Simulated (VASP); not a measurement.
A run of VASP 6.6.1:

Contents of INCAR:

```
SYSTEM = CuSi16Ni16
PREC = Accurate ; ENCUT = 520
EDIFF = 1E-6 ; ISMEAR = 1
SIGMA = 0.1 ; LREAL = Auto
LASPH = .TRUE. ; NELM = 80
ALGO = Normal ; ISIF = 2
LWAVE = .FALSE. ; LCHARG = .TRUE.
GGA = PE ; LELF = .TRUE.
LVHAR = .TRUE. ; NBANDS = 140
```

Contents of KPOINTS:

```
regular mesh
0
G
  2 2 2
  0 0 0
```

File POSCAR:

```
CuSi16Ni16
1.0
   -5.1384089300      3.3970617500      5.5985038700
    5.1384089300     -3.3970617500      5.5985038700
    5.1384089300      3.3970617500     -5.5985038700
Si Ni Cu
16 16 1
Direct
    0.1759099000      0.2018244400      0.7851128600
    0.1585956100      0.6987322900      0.2432700800
    0.6651918200      0.2019343600      0.2776258800
    0.6632575800      0.7168552900      0.7973611300
    0.3474240100      0.2994632500      0.2136600900
    0.2092385900      0.7059779600      0.7521240200
    0.8267514800      0.2940794700      0.7170832200
    0.8411591500      0.7949576700      0.2084770600
    0.3406522000      0.1190785800      0.5399197400
    0.3371486200      0.5958835500      0.0556227100
    0.8442660000      0.1212407500      0.0457481900
    0.7905643400      0.5991381500      0.4977952300
    0.1694892000      0.3788679300      0.4584446300
    0.1865510700      0.9073687000      0.9769014700
    0.6694674000      0.3707232800      0.9470346900
    0.6613609700      0.8701391800      0.4494378800
    0.4847190200      0.1033297500      0.8856455700
    0.4666487100      0.6063718600      0.4015685000
    0.9762230900      0.1028174700      0.3860431700
    0.9598070300      0.5943003800      0.8577099700
    0.0393174700      0.3976978700      0.1200199100
    0.0149321300      0.9005758700      0.6054531400
    0.5317167700      0.4052221100      0.6161776600
    0.5463149300      0.8993211900      0.1282250600
    0.0298277500      0.4089897400      0.6264667600
    0.0347890900      0.9163897100      0.1190242100
    0.5305638300      0.3994050600      0.1130639200
    0.5711851100      0.9342487900      0.6446502800
    0.4731515300      0.0913217900      0.3694510900
    0.4784093000      0.5809263100      0.8787649300
    0.9800807500      0.0935468500      0.8735882100
    0.9401350600      0.5704453000      0.3392932600
    0.2766403200      0.8215679100      0.5881604800
```

Potentials or basis: VASP PAW PBE potentials, release 64 (Si, Ni, Cu).

Run with:

```bash
$ cat potpaw_PBE.64/Si/POTCAR potpaw_PBE.64/Ni/POTCAR potpaw_PBE.64/Cu/POTCAR > POTCAR
$ mpirun -np 1 vasp_std > vasp.out
```

Hardware: 1 thread of Intel Xeon 8259CL, with other jobs on the host.

Estimate the wall time of this run.

Wall time 62 min on 1 thread of Intel Xeon 8259CL (shared host), peak memory 0.75 GiB. Counts: scf iterations 23, k points 8.
